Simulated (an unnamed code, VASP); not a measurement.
**One calculation of H, two programs**

INCAR

```
PREC = Accurate ; ENCUT = 520
EDIFF = 1E-6 ; ISMEAR = 0
SIGMA = 0.05 ; LREAL = F
LASPH = T ; NELM = 150
ALGO = Normal ; ISIF = 2
LWAVE = F ; LCHARG = F
ISPIN = 2 ; MAGMOM = 1.05 1.05
LORBIT = 11 ; GGA = PE
NBANDS = 12
```

File KPOINTS:

```
Automatic mesh
0
Gamma
  6 6 6
```

POSCAR

```
H
1.0
    5.2996000000      0.0000000000      0.0000000000
   -2.6498000000      4.5895882299      0.0000000000
    0.0000000000      0.0000000000      4.2805878382
H
2
Direct
    0.3333333333      0.6666666667      0.2500000000
    0.6666666667      0.3333333333      0.7500000000
```

Input for the unnamed code:

```yaml
crystal:
  lattice:
    - [5.2996, 0.0, 0.0]
    - [-2.6498, 4.5895882299, 0.0]
    - [0.0, 0.0, 4.2805878382]
  atoms:
    - { symbol: H, position: [0.3333333333, 0.6666666667, 0.25], spin: 1.05 }
    - { symbol: H, position: [0.6666666667, 0.3333333333, 0.75], spin: 1.05 }
basis:
  ecutwfc: 520.0
kpoints:
  mp_grid: { grid: [6, 6, 6] }
hamiltonian:
  xc: pbe
scf:
  occupations: { method: gaussian, width: 0.05 }
output:
  forces: true
  stress: true
  eigenvalues: true
  populations: true
magnetization:
  spin_polarized: true
```

Alike in both runs: task single point; functional PBE; k mesh 6 × 6 × 6; occupations gaussian, width 0.05 eV; collinear spin.

|  | VASP | unnamed code |
| --- | --- | --- |
| version | VASP 6.6.1 | unnamed code |
| potentials or method | VASP PAW PBE potentials, release 64 (H) | scalar-relativistic, plane waves, PAW |
| plane-wave cutoff (eV) | 520 | 520 |
| valence electrons in the cell | 2 | 2 |

```csv
,VASP,unnamed code,unnamed code less VASP
gap on the k mesh at the Fermi level (eV),6.77,6.77,+0.001
least direct gap on the mesh (eV),7.27,7.27,+0.001
pressure (GPa),0.0,0.1,+0.03
net moment per atom (μB),1.00,1.00,0.000
size of the moment on the site where the two differ most (μB),0.38,0.95,+0.565
```

Site moments also hang on the region over which each program counts them. The unnamed code's warnings: nearly empty spin channel levels not settled, published levels not confirmed.

Cost of the runs:

|  | unnamed code | VASP |
| --- | --- | --- |
| wall time | 15 s | not given |
| run on | 1 thread | 1 core |
| processor | Arm Neoverse V1 | Intel Xeon 6975P-C (Granite Rapids) |
| launch command | `dft run input.yaml --threads 1 --pin off --max-ram 2048MiB --backend cpu --events-out ev --progress --plain --runs-dir out` | `mpirun -np 1 vasp_std > vasp.out` |

Each time is that of a single run on a host shared with other jobs, which can slow it. A run may also have computed things that aren't shown. The unnamed code was a development build.
